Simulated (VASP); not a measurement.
# La (Im-3m) in VASP: a series of runs

La is run at these levels: PBEsol; tasks: single point, relaxation of cell and atoms.

All numbers are computed with VASP 6.6.1; they aren't measurements. Logs are shortened: lines on timing, memory, paths and dates and some standing lists are left out, and cuts for length are marked.

## Step 1: The cell of the first run

It takes space group Im-3m (No. 229, cubic). The conventional cell has a = 3.952 Å, b = 3.952 Å, c = 3.952 Å, α = 90.00°, β = 90.00°, γ = 90.00°. Within 4.5 Å of La (site symmetry m-3m) lie 14 La at 3.42 to 3.95 Å.

This isn't the form of La at room conditions, which is double hcp.

## Step 2: Single point, PBEsol

File INCAR:

```
SYSTEM = La
PREC = Accurate ; ENCUT = 520
EDIFF = 1E-7 ; ISMEAR = -1
SIGMA = 0.08 ; LREAL = .False.
LASPH = .True. ; NELM = 100
ALGO = Normal ; ISIF = 2
LWAVE = .False. ; LCHARG = .True.
GGA = PS ; LELF = .True.
LVHAR = .True. ; NBANDS = 12
```

File KPOINTS:

```
Automatic mesh
0
Gamma
  14 14 14
  0 0 0
```

File POSCAR:

```
La
1.0
   -1.9757638209      1.9757638209      1.9757638209
    1.9757638209     -1.9757638209      1.9757638209
    1.9757638209      1.9757638209     -1.9757638209
La
1
Direct
    0.0000000000      0.0000000000      0.0000000000
```

Potentials or basis: VASP PAW PBE potentials, release 64 (La).

Started as:

```sh
> cat potpaw_PBE.64/La/POTCAR > POTCAR
> mpirun -np 1 vasp_std > vasp.out
```

OUTCAR:

```text
SYSTEM = La
   PREC = Accurate
   ENCUT = 520
   EDIFF = 1E-7
   ISMEAR = -1
   LREAL = .False.
   LASPH = .True.
   NELM = 100
   ISIF = 2
   GGA = PS

 ion  position               nearest neighbor table
   1  0.000  0.000  0.000-

  LATTYP: Found a body centered cubic cell.
 ALAT       =     3.9515276418

  Lattice vectors:

 A1 = (  -1.9757638209,   1.9757638209,   1.9757638209)
 A2 = (   1.9757638209,  -1.9757638209,   1.9757638209)
 A3 = (   1.9757638209,   1.9757638209,  -1.9757638209)

Analysis of symmetry for initial positions (statically):
=====================================================================
 Subroutine PRICEL returns:
 Original cell was already a primitive cell.

 Routine SETGRP: Setting up the symmetry group for a
 body centered cubic supercell.

 Subroutine GETGRP returns: Found 48 space group operations
 (whereof 48 operations were pure point group operations)
 out of a pool of 48 trial point group operations.

The static configuration has the point symmetry O_h .

Analysis of symmetry for dynamics (positions and initial velocities):
=====================================================================
 Subroutine PRICEL returns:
 Original cell was already a primitive cell.

 Routine SETGRP: Setting up the symmetry group for a
 body centered cubic supercell.

 Subroutine GETGRP returns: Found 48 space group operations
 (whereof 48 operations were pure point group operations)
 out of a pool of 48 trial point group operations.

The dynamic configuration has the point symmetry O_h .

 Subroutine INISYM returns: Found 48 space group operations
 (whereof 48 operations are pure point group operations),
 and found     1 'primitive' translations

----------------------------------------------------------------------------------------

                                     Primitive cell

  volume of cell :      30.8507

  direct lattice vectors                    reciprocal lattice vectors
    -1.975763821  1.975763821  1.975763821     0.000000000  0.253066685  0.253066685
     1.975763821 -1.975763821  1.975763821     0.253066685  0.000000000  0.253066685
     1.975763821  1.975763821 -1.975763821     0.253066685  0.253066685  0.000000000

  length of vectors
     3.422123322  3.422123322  3.422123322     0.357890338  0.357890338  0.357890338

  position of ions in fractional coordinates (direct lattice)
     0.000000000  0.000000000  0.000000000

  ion indices of the primitive-cell ions
   primitive index   ion index
                 1           1

----------------------------------------------------------------------------------------

 KPOINTS: Automatic mesh

Automatic generation of k-mesh.
 Grid dimensions read from file:
 generate k-points for:   14   14   14

 Generating k-lattice:

  Cartesian coordinates                     Fractional coordinates (reciprocal lattice)
     0.000000000  0.018076192  0.018076192     0.071428571  0.000000000  0.000000000
     0.018076192  0.000000000  0.018076192     0.000000000  0.071428571  0.000000000
     0.018076192  0.018076192  0.000000000     0.000000000  0.000000000  0.071428571

  Length of vectors
     0.025563596  0.025563596  0.025563596

  Shift w.r.t. Gamma in fractional coordinates (k-lattice)
     0.000000000  0.000000000  0.000000000

 Subroutine IBZKPT returns following result:
 ===========================================

 Found    104 irreducible k-points:

 Following reciprocal coordinates:
            Coordinates               Weight
  0.000000  0.000000  0.000000      1.000000
  0.071429  0.000000  0.000000     12.000000
  0.142857  0.000000  0.000000     12.000000
  0.214286  0.000000  0.000000     12.000000
  0.285714  0.000000  0.000000     12.000000
  0.357143  0.000000  0.000000     12.000000
[... 16 lines left out ...]
  0.285714  0.285714  0.000000     24.000000
  0.357143  0.285714  0.000000     24.000000
 [... further k-points ...]
   k-points           NKPTS =    104   k-points in BZ     NKDIM =    104   number of bands    NBANDS=     12
   number of dos      NEDOS =    301   number of ions     NIONS =      1
   total plane-waves  NPLWV =  21952
   dimension x,y,z NGX =    28 NGY =   28 NGZ =   28
   dimension x,y,z NGXF=    56 NGYF=   56 NGZF=   56
   ions per type =               1
   NGX,Y,Z   is equivalent  to a cutoff of  13.60, 13.60, 13.60 a.u.
   NGXF,Y,Z  is equivalent  to a cutoff of  27.20, 27.20, 27.20 a.u.
 SYSTEM =  La
   PREC   = accura    normal or accurate (medium, high low for compatibility)
   ISTART =      0    job   : 0-new  1-cont  2-samecut
   ICHARG =      2    charge: 1-file 2-atom 10-const
   ISPIN  =      1    spin polarized calculation?
   LNONCOLLINEAR =      F non collinear calculations
   LSORBIT =      F    spin-orbit coupling
   LASPH  =      T    aspherical Exc in radial PAW
   ENCUT  =  520.0 eV  38.22 Ry    6.18 a.u.   6.36  6.36  6.36*2*pi/ulx,y,z
   NELM   =    100;   NELMIN=  2; NELMDL= -5     # of ELM steps
   EDIFF  = 0.1E-06   stopping-criterion for ELM
   LREAL  =      F    real-space projection
   EDIFFG = 0.1E-05   stopping-criterion for IOM
   NSW    =      0    number of steps for IOM
   IBRION =     -1    ionic relax: 0-MD 1-quasi-New 2-CG
   NFREE  =      0    steps in history (QN), initial steepest desc. (CG)
   ISIF   =      2    stress and relaxation
   ISYM   =      2    0-nonsym 1-usesym 2-fastsym
   POTIM  = 0.5000    time-step for ionic-motion
   TEBEG  =    0.0;   TEEND  =   0.0 temperature during run
   PSTRESS=    0.0 pullay stress
   NELECT =      11.0000    total number of electrons
   NUPDOWN=      -1.0000    fix difference up-down
   EMIN   =  10.00;   EMAX   =-10.00  energy-range for DOS
   EFERMI =   0.00;   METHOD = LEGACY
   ISMEAR =    -1;   SIGMA  =   0.08  broadening in eV -4-tet -1-fermi 0-gaus
   EFERMI_NEDOS =   21; number of points for ismear=-14 and -15
   IALGO  =     38    algorithm
   IMIX   =      4    mixing-type and parameters
     AMIX     =   0.40;   BMIX     =  1.00
     AMIX_MAG =   1.60;   BMIX_MAG =  1.00
  volume/ion in A,a.u.               =      30.85       208.19
  Fermi-wavevector in a.u.,A,eV,Ry     =   1.160871  2.193728 18.335509  1.347622
  Thomas-Fermi vector in A             =   2.297449
   LORBIT       =      0    0 simple, 1 ext, 2 COOP (PROOUT), +10 PAW based schemes
   GGA     = PS    functional components
   LHFCALC =     F    Hartree Fock is set to
   AEXX    =    0.0000 exact exchange contribution
   IVDW    =     0    specifies the selected vdW correction
   LEPSILON=     F    determine dielectric tensor
   LRPA    =     F    only Hartree local field effects (RPA)
 non-spin polarized calculation
  energy-cutoff  :      520.00
  volume of cell :       30.85
 maximum number of plane-waves:       856
 NGX is ok and might be reduce to    28

 number of electron      11.0000000 magnetization

 Free energy of the ion-electron system (eV)
  ---------------------------------------------------
  ext. energy  EPLUGINS =         0.00000000
  ---------------------------------------------------
  free energy    TOTEN  =        -5.18906646 eV

  energy without entropy =       -5.13612167  energy(sigma->0) =       -5.16259406

 E-fermi :   9.5752     XC(G=0): -10.4699

 val. band max:        9.5714292893   @ k =   0.2857   0.0714   0.0000
 cond. band min:       9.5784962010   @ k =  -0.3571   0.5000   0.0714
 fundamental gap:      0.0070669117
 Fermi energy:         9.5752457434

 k-point     1 :       0.0000    0.0000    0.0000
  band No.  band energies     occupation
      1     -23.0626      2.00000
      2      -5.4862      2.00000
      3      -5.4862      2.00000
      4      -5.4862      2.00000
      5       6.6319      2.00000
      6      11.2703      0.00000
      7      11.2703      0.00000
      8      11.2703      0.00000
      9      11.3637      0.00000
     10      11.3637      0.00000
     11      11.3637      0.00000
     12      12.4675      0.00000

 k-point     2 :       0.0714    0.0000    0.0000
  band No.  band energies     occupation
      1     -23.0428      2.00000
      2      -5.6242      2.00000
      3      -5.5249      2.00000
      4      -5.4885      2.00000
      5       6.8445      2.00000
      6      10.9174      0.00000
      7      10.9213      0.00000
      8      11.3522      0.00000
      9      11.3620      0.00000
     10      11.6312      0.00000
     11      11.6483      0.00000
     12      12.4421      0.00000

 k-point     3 :       0.1429    0.0000    0.0000
  band No.  band energies     occupation
      1     -22.9865      2.00000
      2      -5.9927      2.00000
      3      -5.6314      2.00000
      4      -5.4952      2.00000
      5       7.3859      2.00000
      6      10.4891      0.00002
      7      10.5114      0.00002
      8      11.3277      0.00000
      9      11.5583      0.00000
     10      11.8438      0.00000
     11      11.8933      0.00000
     12      12.3846      0.00000

 k-point     4 :       0.2143    0.0000    0.0000
  band No.  band energies     occupation
      1     -22.9035      2.00000
      2      -6.4865      2.00000
      3      -5.7800      2.00000
      4      -5.5050      2.00000
      5       7.9233      2.00000
      6      10.0714      0.00404
      7      10.3438      0.00013
      8      11.3119      0.00000
      9      11.7239      0.00000
     10      11.9522      0.00000
     11      12.0642      0.00000
     12      12.3467      0.00000

 k-point     5 :       0.2857    0.0000    0.0000
  band No.  band energies     occupation
      1     -22.8089      2.00000
      2      -6.9934      2.00000
      3      -5.9384      2.00000
      4      -5.5162      2.00000
      5       8.0093      2.00000
      6       9.7064      0.32520
      7      10.7532      0.00000
      8      11.3196      0.00000
      9      11.8250      0.00000
     10      12.0229      0.00000
     11      12.1765      0.00000
     12      12.3420      0.00000
[... 228 lines left out ...]
      1     -22.6382      2.00000
      2      -7.4384      2.00000
      3      -6.4921      2.00000
      4      -5.7462      2.00000
      5       8.5812      1.99999
      6       9.5907      0.90371
      7      10.9175      0.00000
      8      11.5814      0.00000
      9      11.8219      0.00000
     10      12.1859      0.00000
     11      12.2295      0.00000
     12      12.4332      0.00000

 k-point    22 :       0.3571    0.2143    0.0000
  band No.  band energies     occupation
      1     -22.6041      2.00000
      2      -7.5067      2.00000
      3      -6.6377      2.00000
      4      -5.7616      2.00000
      5       8.4847      2.00000
      6       9.6529      0.54929
      7      11.1171      0.00000
      8      11.5587      0.00000
      9      11.8792      0.00000
     10      12.2258      0.00000
     11      12.2947      0.00000
     12      12.3721      0.00000

 k-point    23 :       0.2857    0.2857    0.0000
  band No.  band energies     occupation
      1     -22.5994      2.00000
      2      -7.3853      2.00000
      3      -6.7932      2.00000
      4      -5.7848      2.00000
      5       8.6880      1.99997
      6       9.8579      0.05679
      7      10.8419      0.00000
      8      11.7408      0.00000
      9      11.7622      0.00000
     10      12.1515      0.00000
     11      12.2785      0.00000
     12      12.4088      0.00000

 k-point    24 :       0.3571    0.2857    0.0000
  band No.  band energies     occupation
      1     -22.5854      2.00000
      2      -7.3070      2.00000
      3      -6.9625      2.00000
      4      -5.7964      2.00000
      5       8.7012      1.99996
      6      10.0717      0.00403
      7      10.7034      0.00000
      8      11.7319      0.00000
      9      11.8836      0.00000
     10      12.0749      0.00000
     11      12.3329      0.00000
     12      12.3433      0.00000

 [... further k-points ...]

------------------------ aborting loop because EDIFF is reached ----------------------------------------

  FORCE on cell =-STRESS in cart. coord.  units (eV):
  Direction    XX          YY          ZZ          XY          YZ          ZX
  --------------------------------------------------------------------------------------
  -------------------------------------------------------------------------------------
  Total        0.7900850      0.7900850      0.7900850      0.0000000     -0.0000000     -0.0000000
  in kB       41.0316831     41.0316831     41.0316831      0.0000000     -0.0000000     -0.0000000
  external PRESSURE =      41.0316831 kB  Pullay stress =       0.0000000 kB

 VOLUME and BASIS-vectors are now :
 -----------------------------------------------------------------------------
  energy-cutoff  :      520.00
  volume of cell :       30.85
      direct lattice vectors                 reciprocal lattice vectors
    -1.975763821  1.975763821  1.975763821     0.000000000  0.253066685  0.253066685
     1.975763821 -1.975763821  1.975763821     0.253066685  0.000000000  0.253066685
     1.975763821  1.975763821 -1.975763821     0.253066685  0.253066685  0.000000000

 POSITION                                       TOTAL-FORCE (eV/Angst)
 -----------------------------------------------------------------------------------
      0.00000      0.00000      0.00000        -0.000000     -0.000000     -0.000000
 -----------------------------------------------------------------------------------
    total drift:                                0.000000      0.000000      0.000000

  FREE ENERGIE OF THE ION-ELECTRON SYSTEM (eV)
  ---------------------------------------------------
  free  energy   TOTEN  =        -5.1890664583 eV

  energy  without entropy=       -5.1361216687  energy(sigma->0) =       -5.16259406
```

Wall time 29 s (1 thread of Intel Xeon 8481C, shared host); peak memory 0.2 GiB.

Results:

| Property | Result |
| --- | --- |
| Free energy | -5.1891 eV |
| Pressure | 4.1 GPa |
| Band gap on the k mesh | zero (an odd number of electrons rules out a gap without spin polarisation) |

Levels at points of the mesh, in eV from the Fermi level:
| k point | band 2 | band 3 | band 4 | band 5 | band 6 | band 7 | band 8 | band 9 | band 10 | band 11 |
| --- | --- | --- | --- | --- | --- | --- | --- | --- | --- | --- |
| (0.00, 0.00, 0.00) | -15.06 | -15.06 | -15.06 | -2.94 | 1.70 | 1.70 | 1.70 | 1.79 | 1.79 | 1.79 |
| (0.50, 0.00, 0.00) | -17.38 | -15.78 | -15.11 | -2.08 | -0.39 | 1.81 | 2.05 | 2.35 | 2.72 | 2.78 |
| (0.50, 0.50, 0.50) | -16.60 | -16.60 | -16.60 | -2.45 | -2.45 | 2.03 | 2.32 | 2.32 | 2.32 | 2.99 |

Caveat: the cell stands under pressure; the PAW data sets were made with another functional, which shifts forces and pressure a little; spin-orbit coupling is left out, which moves the levels of the heavy elements.

## Step 3: Relaxation of cell and atoms, PBEsol, target pressure 4 GPa, at which the enthalpy is minimised

File INCAR:

```
ALGO = Normal
EDIFF = 1E-7
EDIFFG = -0.005
ENCUT = 600
GGA = PS
IBRION = 2
ISIF = 3
ISMEAR = -1
LASPH = True
LCHARG = False
LREAL = False
LWAVE = False
NELM = 60
NSW = 60
PREC = Accurate
PSTRESS = 40.0
SIGMA = 0.08
```

File KPOINTS:

```
k-points
0
Gamma
  14 14 14
```

POSCAR is that of step 2.

Potentials or basis: VASP PAW PBE potentials, release 64 (La).

Started as:

```sh
> cat potpaw_PBE.64/La/POTCAR > POTCAR
> mpirun -np 1 vasp_std > vasp.out
```

Wall time 28 s (1 thread of Intel Xeon 8481C, shared host); peak memory 0.21 GiB.

The run converged. Its results:

* Free energy: -5.1915 eV
* Relaxed volume: 30.95 Å³/atom
* Relaxed cell: a = 3.426 Å, b = 3.426 Å, c = 3.426 Å, α = 109.47°, β = 109.47°, γ = 109.47°
* Space group after relaxing (to 0.1 Å): Im-3m (No. 229)
* Energy change on relaxing (the run minimises the enthalpy): -2.4 meV/atom
* Ionic steps: 2
* Pressure after relaxing: 4.0 GPa
* Band gap on the k mesh: zero (an odd number of electrons rules out a gap without spin polarisation)

Step by step:
| step | energy change (eV) | largest force (eV/Å) | pressure (GPa) | volume (Å³) |
| --- | --- | --- | --- | --- |
| 1 | 0.0000 | 0.0000 | 4.11 | 30.85 |
| 2 | -0.0024 | 0.0000 | 4.00 | 30.95 |

Final structure:
```xyz
1
Lattice="-1.9778 1.9778 1.9778 1.9778 -1.9778 1.9778 1.9778 1.9778 -1.9778" Properties=species:S:1:pos:R:3 pbc="T T T"
La    0.0000    0.0000    0.0000
```

Levels at points of the mesh, in eV from the Fermi level:
```csv
k point,band 4,band 5,band 6,band 7,band 8,band 9
"(0.00, 0.00, 0.00)",-15.07,-2.95,1.69,1.69,1.69,1.79
"(0.50, 0.00, 0.00)",-15.12,-2.08,-0.38,1.81,2.04,2.34
"(0.50, 0.50, 0.50)",-16.60,-2.44,-2.44,2.03,2.31,2.31
```

Caveat: the cell is relaxed towards a set pressure, so the run minimises the enthalpy, not the energy; the PAW data sets were made with another functional, which shifts forces and pressure a little; spin-orbit coupling is left out, which moves the levels of the heavy elements.

(Continued in part 2 of 2.)
